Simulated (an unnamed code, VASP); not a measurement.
## SnTe: VASP beside the unnamed code

```
Sn Te
1.0
    -0.05858    3.62422    3.57765
     3.55287   -0.06775    3.58682
     3.64209    3.72261   -0.15697
Sn Te
1 1
Cartesian
  3.4962 3.5721 7.1439
  5.3876 5.4834 5.2487
```

Alike in both runs: task single point; functional LDA; k mesh 3 × 3 × 3; no spin polarisation.

|  | VASP | unnamed code |
| --- | --- | --- |
| version | VASP 6.6.1 | unnamed code |
| potentials or method | VASP PAW LDA potentials, release 64 (Sn_d, Te), cutoff 500 eV | plane waves, PAW |
| occupations | gaussian, width 0.01 eV | fixed |
| valence electrons in the cell | 20 | 30 |

The unnamed code gave:

```
pressure (GPa)                                                : -3.5
traceless stress, the component that is largest in VASP (GPa) : 0.15
rms of the force components (eV/Å)                            : 0.078
```

Task: Estimate VASP's values.

Result: Pressure (GPa): -3.5; traceless stress, the component that is largest in VASP (GPa): 0.16; rms of the force components (eV/Å): 0.080.

LDA's correlation is that of Perdew and Zunger in VASP and of Perdew and Wang (1992) in the unnamed code. Atom by atom the forces differ by 0.003 eV/Å (rms over components). VASP's potentials hold 20 valence electrons a cell and the unnamed code's 30, so a difference there can come from the potentials and not from the codes. The unnamed code's warnings: stress scf threshold loose.

The k mesh is coarse, so the values compare programs but aren't converged. Spin-orbit coupling is off throughout.

Run times:

|  | VASP | unnamed code |
| --- | --- | --- |
| wall time | not given | 3 s |
| run on | 1 core | 1 thread |
| processor | Intel Xeon 8481C | Arm Neoverse V2 |
| launch command | `mpirun -np 1 vasp_std > vasp.out` | not recorded |

Each time is that of a single run on a shared host, so it is rough. A time includes anything else that the run computed. The unnamed code was a development build. These times show the scale of the cost.
